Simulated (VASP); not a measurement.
# CoO (P3m1) in VASP: notebook

Runs on CoO. Level: PBEsol. Tasks: single point.

All numbers are computed with VASP 6.6.1; they aren't measurements. Logs are shortened: lines on timing, memory, paths and dates and some standing lists are left out, and cuts for length are marked.

### 1 The cell of the first run

The typed cell holds 4 atoms: a = 3.198 Å, b = 3.198 Å, c = 5.229 Å, α = 90.00°, β = 90.00°, γ = 120.00°.

### 2 Single point, PBEsol, collinear spin, zero start

The input, INCAR:

```
  PREC = Accurate
  ENCUT = 700
  EDIFF = 1E-6
  ISMEAR = -1
  SIGMA = 0.05
  LREAL = F
  LASPH = T
  NELM = 200
  ALGO = Normal
  ISIF = 2
  LWAVE = F
  LCHARG = F
  ISPIN = 2
  MAGMOM = 0 0 0 0
  LORBIT = 11
  NUPDOWN = 0.0
  LMAXMIX = 4
  GGA = PS
  NBANDS = 35
  GGA_COMPAT = F
```

The input, KPOINTS:

```
Automatic mesh
0
Gamma
  8 8 5
```

The input, POSCAR:

```
CoO
1.0
    3.1976457435      0.0000000000      0.0000000000
   -1.5988228718      2.7692424462      0.0000000000
    0.0000000000      0.0000000000      5.2287097100
Co O
2 2
Direct
    0.3333333333      0.6666666667      0.5033624100
    0.0000000000      0.0000000000      0.0034741400
    0.3333333333      0.6666666667      0.8715556000
    0.0000000000      0.0000000000      0.3716088500
```

Potentials or basis: VASP PAW PBE potentials, release 64 (Co_sv, O).

On the command line:

```console
$ cat potpaw_PBE.64/Co_sv/POTCAR potpaw_PBE.64/O/POTCAR > POTCAR
$ mpirun -np 1 vasp_std > vasp.out
```

OUTCAR:

```text
PREC = Accurate
   ENCUT = 700
   EDIFF = 1E-6
   ISMEAR = -1
   LREAL = F
   LASPH = T
   NELM = 200
   ISIF = 2
   ISPIN = 2
   LORBIT = 11
   NUPDOWN = 0.0
   GGA = PS

 ion  position               nearest neighbor table
   1  0.333  0.667  0.503-   3 1.93   4 1.97   4 1.97   4 1.97
   2  0.000  0.000  0.003-   4 1.92   3 1.97   3 1.97   3 1.97
   3  0.333  0.667  0.872-   1 1.93   2 1.97   2 1.97   2 1.97
   4  0.000  0.000  0.372-   2 1.92   1 1.97   1 1.97   1 1.97

  LATTYP: Found a hexagonal cell.
 ALAT       =     3.1976457435
 C/A-ratio  =     1.6351747909

  Lattice vectors:

 A1 = (   3.1976457435,   0.0000000000,   0.0000000000)
 A2 = (  -1.5988228718,   2.7692424462,   0.0000000000)
 A3 = (   0.0000000000,   0.0000000000,   5.2287097100)

Analysis of symmetry for initial positions (statically):
=====================================================================
 Subroutine PRICEL returns:
 Original cell was already a primitive cell.

 Routine SETGRP: Setting up the symmetry group for a
 hexagonal supercell.

 Subroutine GETGRP returns: Found  6 space group operations
 (whereof  6 operations were pure point group operations)
 out of a pool of 24 trial point group operations.

The static configuration has the point symmetry C_3v.

Analysis of symmetry for dynamics (positions and initial velocities):
=====================================================================
 Subroutine PRICEL returns:
 Original cell was already a primitive cell.

 Routine SETGRP: Setting up the symmetry group for a
 hexagonal supercell.

 Subroutine GETGRP returns: Found  6 space group operations
 (whereof  6 operations were pure point group operations)
 out of a pool of 24 trial point group operations.

The dynamic configuration has the point symmetry C_3v.

Analysis of structural, dynamic, and magnetic symmetry:
=====================================================================
 Subroutine PRICEL returns:
 Original cell was already a primitive cell.

 Routine SETGRP: Setting up the symmetry group for a
 hexagonal supercell.

 Subroutine GETGRP returns: Found  6 space group operations
 (whereof  6 operations were pure point group operations)
 out of a pool of 24 trial point group operations.

The overall configuration has the point symmetry C_3v.

 Subroutine INISYM returns: Found  6 space group operations
 (whereof  6 operations are pure point group operations),
 and found     1 'primitive' translations

----------------------------------------------------------------------------------------

                                     Primitive cell

  volume of cell :      46.3005
[... 118 lines left out ...]
   GGA     = PS    functional components
   LHFCALC =     F    Hartree Fock is set to
   AEXX    =    0.0000 exact exchange contribution
   IVDW    =     0    specifies the selected vdW correction
   LEPSILON=     F    determine dielectric tensor
   LRPA    =     F    only Hartree local field effects (RPA)
 spin polarized calculation
  energy-cutoff  :      700.00
  volume of cell :       46.30
 maximum number of plane-waves:      1968
   NGX = 13   NGY = 13   NGZ = 23

 number of electron      46.0000014 magnetization      -0.0000000

 number of electron      46.0000014 magnetization       0.0000000

 Free energy of the ion-electron system (eV)
  ---------------------------------------------------
  ext. energy  EPLUGINS =         0.00000000
  ---------------------------------------------------
  free energy    TOTEN  =       -27.75222662 eV

  energy without entropy =      -27.70506553  energy(sigma->0) =      -27.72864607

 E-fermi :   6.6062     XC(G=0): -11.6838

 val. band max:        6.5878178248   @ k =   0.3750   0.1250   0.4000
 cond. band min:       6.6130319065   @ k =   0.1250   0.1250   0.0000
 fundamental gap:      0.0252140818
 Fermi energy:         6.6061549440

 spin component 1

 k-point     1 :       0.0000    0.0000    0.0000
  band No.  band energies     occupation
      1     -88.0338      1.00000
      2     -88.0322      1.00000
      3     -51.4894      1.00000
      4     -51.4756      1.00000
      5     -51.4756      1.00000
      6     -51.4719      1.00000
[... 901 lines left out ...]
     34      21.7299      0.00000
     35      23.0104      0.00000

 [... further k-points ...]

 spin component 2

 k-point     1 :       0.0000    0.0000    0.0000
  band No.  band energies     occupation
      1     -88.0338      1.00000
      2     -88.0321      1.00000
      3     -51.4894      1.00000
      4     -51.4756      1.00000
      5     -51.4756      1.00000
      6     -51.4719      1.00000
[... 901 lines left out ...]
     34      21.7299      0.00000
     35      23.0104      0.00000

 [... further k-points ...]
[... 5 lines left out ...]
  --------------------------------------------------------------------------------------
  -------------------------------------------------------------------------------------
  Total       -7.3019093     -7.3019093     -5.1580229      0.0000000     -0.0000000      0.0000000
  in kB     -252.6743516   -252.6743516   -178.4875736      0.0000000     -0.0000000      0.0000000
  external PRESSURE =    -227.9454256 kB  Pullay stress =       0.0000000 kB

 VOLUME and BASIS-vectors are now :
 -----------------------------------------------------------------------------
  energy-cutoff  :      700.00
  volume of cell :       46.30
      direct lattice vectors                 reciprocal lattice vectors
     3.197645743  0.000000000  0.000000000     0.312730077  0.180554794  0.000000000
    -1.598822872  2.769242446  0.000000000     0.000000000  0.361109588  0.000000000
     0.000000000  0.000000000  5.228709710     0.000000000  0.000000000  0.191251773

 POSITION                                       TOTAL-FORCE (eV/Angst)
 -----------------------------------------------------------------------------------
     -0.00000      1.84616      2.63194         0.000000     -0.000000     -0.122893
      0.00000      0.00000      0.01817        -0.000000      0.000000     -0.124249
     -0.00000      1.84616      4.55711         0.000000      0.000000      0.123185
      0.00000      0.00000      1.94303        -0.000000      0.000000      0.123957
 -----------------------------------------------------------------------------------
    total drift:                                0.000003     -0.000001      0.003304

  FREE ENERGIE OF THE ION-ELECTRON SYSTEM (eV)
  ---------------------------------------------------
  free  energy   TOTEN  =       -27.7522266178 eV

  energy  without entropy=      -27.7050655294  energy(sigma->0) =      -27.72864607

 total charge

# of ion       s       p       d       tot
------------------------------------------
    1        2.156   6.074   6.762  14.992
    2        2.156   6.074   6.762  14.992
    3        1.553   3.350   0.000   4.903
    4        1.553   3.350   0.000   4.903
--------------------------------------------------
tot          7.417  18.848  13.524  39.790

 magnetization (x)

# of ion       s       p       d       tot
------------------------------------------
    1       -0.000   0.000  -0.000  -0.000
    2        0.000   0.000   0.000   0.000
    3        0.000   0.000   0.000   0.000
    4       -0.000  -0.000   0.000  -0.000
--------------------------------------------------
tot          0.000   0.000   0.000   0.000
```

It took 4.5 min on 1 thread of Intel Xeon Platinum 8259CL at 2.50GHz (Skylake/Cascade Lake), shared host; peak memory 0.3 GiB.

What came out:

- Free energy: -27.7522 eV
- Pressure: -22.8 GPa
- Largest force: 0.124 eV/Å
- Net moment: 0.00 μB per cell
- Valence electrons inside the program's atomic spheres: Co 14.99; O 4.90

Forces in eV/Å, atoms in the order of the input:
```
Co   0.000  0.000 -0.123
Co   0.000  0.000 -0.124
O    0.000  0.000  0.123
O    0.000  0.000  0.124
```

Stress tensor (GPa, compression positive):
```
-25.27   0.00   0.00
  0.00 -25.27   0.00
  0.00   0.00 -17.85
```

Caveat: the stress differs along the axes, from -25 to -18 GPa; the PAW data sets were made with another functional, which shifts forces and pressure a little; the total moment is fixed, so each spin has its own Fermi level.

### 3 Single point, PBEsol

The input, INCAR:

```
SYSTEM = CoO
  PREC = Accurate
  ENCUT = 520
  EDIFF = 1E-6
  ISMEAR = -1
  SIGMA = 0.05
  LREAL = .False.
  LASPH = .True.
  NELM = 80
  ALGO = Normal
  ISIF = 2
  LWAVE = .False.
  LCHARG = .True.
  GGA = PS
  LELF = .True.
  LVHAR = .True.
  NBANDS = 23
```

The input, KPOINTS:

```
regular mesh
0
Gamma
  10 10 5
  0 0 0
```

POSCAR is that of step 2.

Potentials or basis: VASP PAW PBE potentials, release 64 (Co, O).

On the command line:

```console
$ cat potpaw_PBE.64/Co/POTCAR potpaw_PBE.64/O/POTCAR > POTCAR
$ mpirun -np 1 vasp_std > vasp.out
```

OUTCAR:

```text
SYSTEM = CoO
   PREC = Accurate
   ENCUT = 520
   EDIFF = 1E-6
   ISMEAR = -1
   LREAL = .False.
   LASPH = .True.
   NELM = 80
   ISIF = 2
   GGA = PS

 ion  position               nearest neighbor table
   1  0.333  0.667  0.503-   3 1.93   4 1.97   4 1.97   4 1.97
   2  0.000  0.000  0.003-   4 1.92   3 1.97   3 1.97   3 1.97
   3  0.333  0.667  0.872-   1 1.93   2 1.97   2 1.97   2 1.97
   4  0.000  0.000  0.372-   2 1.92   1 1.97   1 1.97   1 1.97

  LATTYP: Found a hexagonal cell.
 ALAT       =     3.1976457435
 C/A-ratio  =     1.6351747909

  Lattice vectors:

 A1 = (   3.1976457435,   0.0000000000,   0.0000000000)
 A2 = (  -1.5988228718,   2.7692424462,   0.0000000000)
 A3 = (   0.0000000000,   0.0000000000,   5.2287097100)

Analysis of symmetry for initial positions (statically):
=====================================================================
 Subroutine PRICEL returns:
 Original cell was already a primitive cell.

 Routine SETGRP: Setting up the symmetry group for a
 hexagonal supercell.

 Subroutine GETGRP returns: Found  6 space group operations
 (whereof  6 operations were pure point group operations)
 out of a pool of 24 trial point group operations.

The static configuration has the point symmetry C_3v.

Analysis of symmetry for dynamics (positions and initial velocities):
=====================================================================
 Subroutine PRICEL returns:
 Original cell was already a primitive cell.

 Routine SETGRP: Setting up the symmetry group for a
 hexagonal supercell.

 Subroutine GETGRP returns: Found  6 space group operations
 (whereof  6 operations were pure point group operations)
 out of a pool of 24 trial point group operations.

The dynamic configuration has the point symmetry C_3v.

 Subroutine INISYM returns: Found  6 space group operations
 (whereof  6 operations are pure point group operations),
 and found     1 'primitive' translations

----------------------------------------------------------------------------------------
[... 117 lines left out ...]
     AMIX_MAG =   1.60;   BMIX_MAG =  1.00
  volume/ion in A,a.u.               =      11.58        78.11
  Fermi-wavevector in a.u.,A,eV,Ry     =   1.416620  2.677023 27.304329  2.006812
  Thomas-Fermi vector in A             =   2.537935
   LORBIT       =      0    0 simple, 1 ext, 2 COOP (PROOUT), +10 PAW based schemes
   GGA     = PS    functional components
   LHFCALC =     F    Hartree Fock is set to
   AEXX    =    0.0000 exact exchange contribution
   IVDW    =     0    specifies the selected vdW correction
   LEPSILON=     F    determine dielectric tensor
   LRPA    =     F    only Hartree local field effects (RPA)
 non-spin polarized calculation
  energy-cutoff  :      520.00
  volume of cell :       46.30
 maximum number of plane-waves:      1269
   NGX = 11   NGY = 11   NGZ = 19

 number of electron      30.0000009 magnetization

 Free energy of the ion-electron system (eV)
  ---------------------------------------------------
  ext. energy  EPLUGINS =         0.00000000
  ---------------------------------------------------
  free energy    TOTEN  =       -27.61477030 eV

  energy without entropy =      -27.56276308  energy(sigma->0) =      -27.58876669

 E-fermi :   5.7805     XC(G=0): -11.4445

 val. band max:        5.7803408524   @ k =   0.2000   0.1000   0.2000
 cond. band min:       5.7806542541   @ k =  -0.1000   0.4000   0.2000
 fundamental gap:      0.0003134018
 Fermi energy:         5.7805237084

 k-point     1 :       0.0000    0.0000    0.0000
  band No.  band energies     occupation
      1     -14.3511      2.00000
      2     -13.7284      2.00000
      3      -1.3247      2.00000
      4      -0.0528      2.00000
      5       0.0962      2.00000
      6       0.0962      2.00000
[... 613 lines left out ...]
     22      14.8854      0.00000
     23      16.9209      0.00000

 [... further k-points ...]

------------------------ aborting loop because EDIFF is reached ----------------------------------------

  FORCE on cell =-STRESS in cart. coord.  units (eV):
  Direction    XX          YY          ZZ          XY          YZ          ZX
  --------------------------------------------------------------------------------------
  -------------------------------------------------------------------------------------
  Total       -7.1010138     -7.1010138     -4.9788356      0.0000000      0.0000000      0.0000000
  in kB     -245.7225891   -245.7225891   -172.2870019      0.0000000      0.0000000      0.0000000
  external PRESSURE =    -221.2440600 kB  Pullay stress =       0.0000000 kB

 VOLUME and BASIS-vectors are now :
 -----------------------------------------------------------------------------
  energy-cutoff  :      520.00
  volume of cell :       46.30
      direct lattice vectors                 reciprocal lattice vectors
     3.197645743  0.000000000  0.000000000     0.312730077  0.180554794  0.000000000
    -1.598822872  2.769242446  0.000000000     0.000000000  0.361109588  0.000000000
     0.000000000  0.000000000  5.228709710     0.000000000  0.000000000  0.191251773

 POSITION                                       TOTAL-FORCE (eV/Angst)
 -----------------------------------------------------------------------------------
     -0.00000      1.84616      2.63194         0.000000      0.000000     -0.079926
      0.00000      0.00000      0.01817        -0.000000      0.000000     -0.082673
     -0.00000      1.84616      4.55711        -0.000000     -0.000000      0.080252
      0.00000      0.00000      1.94303         0.000000      0.000000      0.082346
 -----------------------------------------------------------------------------------
    total drift:                               -0.000000     -0.000001     -0.000554

  FREE ENERGIE OF THE ION-ELECTRON SYSTEM (eV)
  ---------------------------------------------------
  free  energy   TOTEN  =       -27.6147702980 eV

  energy  without entropy=      -27.5627630793  energy(sigma->0) =      -27.58876669
```

stdout:

```text
POSCAR found type information on POSCAR CoO
 POSCAR found :  2 types and       4 ions
 scaLAPACK will be used
 -----------------------------------------------------------------------------
|                                                                             |
|                                                                             |
|     You enforced a specific xc type in the INCAR file but a different       |
|     I HOPE YOU KNOW WHAT YOU ARE DOING!                                     |
|                                                                             |
 -----------------------------------------------------------------------------

 LDA part: xc-table for (Slater+PW92), standard interpolation
 POSCAR, INCAR and KPOINTS ok, starting setup
 FFT: planning ... GRIDC
 FFT: planning ... GRID_SOFT
 FFT: planning ... GRID
 WAVECAR not read
 entering main loop
```

Run time: 1.9 min. Hardware: 1 thread of Oxide Virtual Turin-like, shared host; peak memory 0.15 GiB.

What came out:

| Quantity | Value |
| --- | --- |
| Free energy | -27.6148 eV |
| Pressure | -22.1 GPa |
| Largest force | 0.083 eV/Å |
| Band gap on the k mesh | zero (bands 15 and 16 overlap by 1.01 eV) |

Forces in eV/Å, atoms in the order of the input:
```
Co   0.000  0.000 -0.080
Co   0.000  0.000 -0.083
O    0.000  0.000  0.080
O    0.000  0.000  0.082
```

Levels at points of the mesh, in eV from the Fermi level:
```tsv
k point	band 12	band 13	band 14	band 15	band 16	band 17	band 18	band 19
(0.00, 0.00, 0.00)	-0.91	-0.91	0.19	0.39	0.39	1.22	1.30	1.30
(0.50, 0.00, 0.00)	-0.95	-0.95	-0.76	-0.48	-0.34	0.51	0.57	5.79
```

Caveat: the stress differs along the axes, from -25 to -17 GPa; the PAW data sets were made with another functional, which shifts forces and pressure a little; the run has no spin polarisation; semilocal functionals often make such compounds metallic where correlation or magnetic order opens a gap, which also shifts bond lengths. Spin polarisation is off, so any magnetic state and its effect on volume and gap are missing.

(Continued in part 2 of 2.)
